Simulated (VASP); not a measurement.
Here is a VASP 6.6.1 calculation.

File INCAR:

```
SYSTEM = Rh
PREC = Accurate ; ENCUT = 520
EDIFF = 1E-7 ; ISMEAR = -1
SIGMA = 0.1 ; LREAL = .FALSE.
LASPH = .TRUE. ; NELM = 60
ALGO = Normal ; ISIF = 2
LWAVE = .FALSE. ; LCHARG = .FALSE.
GGA = PE ; NBANDS = 22
```

Contents of KPOINTS:

```
regular mesh
0
G
  22 22 12
  0 0 0
```

File POSCAR:

```
Rh
1.0
    2.8303373116      0.0000000000      0.0000000000
   -1.4151686558      2.4511440132      0.0000000000
    0.0000000000      0.0000000000      4.5614515319
Rh
2
Direct
    0.3333333333      0.6666666667      0.2500000000
    0.6666666667      0.3333333333      0.7500000000
```

Potentials or basis: VASP PAW PBE potentials, release 64 (Rh_pv).

Run with:

```sh
$ cat potpaw_PBE.64/Rh_pv/POTCAR > POTCAR
$ mpirun -np 1 vasp_std > vasp.out
```

Task: Estimate the pressure.

Result: -21.1 GPa.

Task: What does it give for the band gap on the k mesh?

Result: Zero (bands 15 and 16 overlap by 1.88 eV).

Stress tensor (GPa, compression positive):
```
-20.92   0.00   0.00
  0.00 -20.92   0.00
  0.00   0.00 -21.61
```

Caveat: the cell stands under tension.

Cost: the PBE single point behind this (2 atoms in its input) needed 5.3 min of wall time on one MPI rank of virtual AMD Turin. The host was shared with other jobs.
